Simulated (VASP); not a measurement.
Write the native input for VASP 6.6.1 that does the following.

| Quantity | Value |
| --- | --- |
| Task | single point |
| Functional | PBE |
| Potentials or basis | VASP PAW PBE potentials, release 64 (Ga_d, P) |
| Cutoff | 400 eV |
| k mesh | 9 × 9 × 1 |
| Occupations | gaussian, width 0.02 eV |
| Spin | no spin polarisation |
| Dipole correction | yes |
| Further INCAR settings | ALGO = Normal; EDIFF = 1e-06; NBANDS = 16; NELMDL = -8 |

The structure of GaP lies in POSCAR:

```
GaP
1.0
    4.0530000000      0.0000000000      0.0000000000
   -2.0265000000      3.5100009615      0.0000000000
    0.0000000000      0.0000000000     28.0000000000
Ga P
1 1
Direct
    0.3333333333      0.6666666667      0.5025535714
    0.6666666667      0.3333333333      0.4974464286
```

These files were run (other wordings do the same):

INCAR

```
SYSTEM = GaP
PREC = Accurate
ENCUT = 400
EDIFF = 1E-6
ISMEAR = 0
SIGMA = 0.02
LREAL = .FALSE.
LASPH = .TRUE.
NELM = 120
ALGO = Normal
ISIF = 2
LWAVE = .FALSE.
LCHARG = .FALSE.
LDIPOL = .TRUE.
IDIPOL = 3
DIPOL = 0.5 0.5 0.500
GGA = PE
NBANDS = 16
GGA_COMPAT = .FALSE.
NELMDL = -8
```

KPOINTS

```
Automatic mesh
0
G
  9 9 1
  0 0 0
```

Potentials or basis: VASP PAW PBE potentials, release 64 (Ga_d, P).

Command:

```bash
$ cat potpaw_PBE.64/Ga_d/POTCAR potpaw_PBE.64/P/POTCAR > POTCAR
$ mpirun -np 1 vasp_std > vasp.out
```

Results of the run:

* Largest force: 0.044 eV/Å
* Band gap on the k mesh: 0.41 eV (least direct gap 1.30 eV)

Caveat: semilocal functionals underestimate gaps, and a narrow one can read as zero.

Wall time 3.2 min on 1 thread of Intel(R) Xeon(R) Processor (Emerald Rapids) (shared host), peak memory 0.39 GiB.
